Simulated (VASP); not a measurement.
Crystal: Al3S4I.

```
Al S I
1.0
     5.39400    0.00000    0.00000
    -2.69700    4.67134    0.00000
     0.00000    0.00000    7.10432
Al S I
3 4 1
Direct
  0.39061 0.00000 0.50000
  0.00000 0.39061 0.50000
  0.60939 0.60939 0.50000
  0.33333 0.66667 0.76241
  0.33333 0.66667 0.23759
  0.66667 0.33333 0.23759
  0.66667 0.33333 0.76241
  0.00000 0.00000 0.50000
```

The cell was generated, and may not be a known phase.

```yaml
Program: VASP 6.6.1
Task: relaxation of cell and atoms
Functional: PBE
Potentials_or_basis: VASP PAW PBE potentials, release 64 (Al, S, I)
Cutoff: 600 eV
k_mesh: 3 × 3 × 2
Occupations: gaussian, width 0.15 eV
Spin: no spin polarisation
```

At the start: pressure 17.6 GPa; volume 22.38 Å³/atom.

Question: How do energy, volume and symmetry change on relaxing?

Answer: Over 20 steps the energy falls by 1258.3 meV/atom and the volume is 30.30 Å³/atom (+35.4 %); space group P-62m (No. 189, to 0.1 Å) before and after.

Step by step:
| step | energy change (eV) | largest force (eV/Å) | pressure (GPa) | volume (Å³) |
| --- | --- | --- | --- | --- |
| 1 | 0.0000 | 9.7750 | 17.59 | 179.01 |
| 2 | -8.0432 | 0.6691 | -2.74 | 240.14 |
| 3 | -9.5039 | 1.4211 | -1.85 | 216.56 |
| 4 | -9.5193 | 1.2644 | -2.07 | 218.57 |
| 5 | -9.5169 | 1.3249 | -1.99 | 217.81 |
| 6 | -9.7026 | 0.2656 | 2.11 | 208.75 |
| 7 | -9.7131 | 0.2922 | 1.26 | 210.38 |
| 8 | -9.8362 | 0.2418 | 1.19 | 213.08 |
| 9 | -9.9339 | 0.2106 | 1.32 | 217.44 |
| 10 | -9.9436 | 0.2407 | 1.42 | 219.03 |
| 11 | -10.0265 | 0.2554 | -0.36 | 231.76 |
| 12 | -10.0274 | 0.2568 | -0.53 | 233.21 |
| 13 | -10.0344 | 0.2194 | 0.33 | 233.70 |
| 14 | -10.0379 | 0.0466 | 0.01 | 233.52 |
| 15 | -10.0493 | 0.0382 | 0.30 | 233.82 |
| 16 | -10.0523 | 0.0319 | 0.58 | 234.07 |
| 17 | -10.0585 | 0.1568 | 0.07 | 237.59 |
| 18 | -10.0585 | 0.1680 | 0.04 | 237.80 |
| 19 | -10.0648 | 0.0975 | -0.10 | 240.53 |
| 20 | -10.0661 | 0.0490 | -0.19 | 242.41 |

Final structure:
```
Al S I
1.0
     6.14137    0.00000    0.00000
    -3.07068    5.31858    0.00000
     0.00000    0.00000    7.42143
Al S I
3 4 1
Cartesian
  2.9363 0.0000 3.7107
  -1.4682 2.5429 3.7107
  1.6025 2.7756 3.7107
  0.0000 3.5457 5.2860
  0.0000 3.5457 2.1355
  3.0707 1.7729 2.1355
  3.0707 1.7729 5.2860
  0.0000 0.0000 3.7107
```

Caveat: the k points lie up to 0.42 Å⁻¹ apart in the final cell; the volume moved by over 15 % at a fixed basis, so the end points are rough; this functional lacks dispersion, which binds layers or chains, so the pressure and a relaxed spacing across them are unreliable; the relaxation stopped at a loose force limit of 0.08 eV/Å, so its end isn't a converged minimum.

Timing: the PBE cell relaxation behind this (8 atoms in its input) took 7.4 min (wall time) on one MPI rank of Intel Xeon 6975P-C (Granite Rapids). Command: `mpirun -np 1 vasp_std > vasp.out`. The host was shared with other jobs.
